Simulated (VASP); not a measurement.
Input of a VASP 6.6.1 run:

File INCAR:

```
ALGO = Normal ; EDIFF = 1E-6
ENCUT = 600 ; GGA = PE
GGA_COMPAT = False ; ISIF = 2
ISMEAR = 0 ; LASPH = True
LCHARG = False ; LREAL = False
LWAVE = False ; NBANDS = 11
NELM = 120 ; PREC = Accurate
SIGMA = 0.01
```

The input KPOINTS:

```
k-points
0
Gamma
  4 4 4
```

Contents of POSCAR:

```
MgSe
1.0
    0.0000000000      2.9735414862      2.9140706565
    2.9735414862      0.0000000000      2.9140706565
    2.9735414862      2.9735414862      0.0000000000
Mg Se
1 1
Direct
    0.0000000000      0.0000000000      0.0000000000
    0.2500000000      0.2500000000      0.2500000000
```

Potentials or basis: VASP PAW PBE potentials, release 64 (Mg, Se).

Run with:

```console
$ cat potpaw_PBE.64/Mg/POTCAR potpaw_PBE.64/Se/POTCAR > POTCAR
$ mpirun -np 1 vasp_std > vasp.out
```

**Question.** Predict the pressure.

**Answer.** 2.2 GPa.

**Question.** What does it give for the band gap on the k mesh?

**Answer.** 2.68 eV, direct.

Stress tensor (GPa, compression positive):
```
2.14 0.00 0.00
0.00 2.14 0.00
0.00 0.00 2.47
```

Caveat: the k points lie up to 0.46 Å⁻¹ apart; the cell differs from its parent crystal (uniaxial z strain -2.0%).

Cost: the PBE single point behind this (2 atoms in its input) took 7.2 s on one MPI rank of AMD EPYC 9R45 (Zen 5). The host was shared with other jobs, which can slow a run.
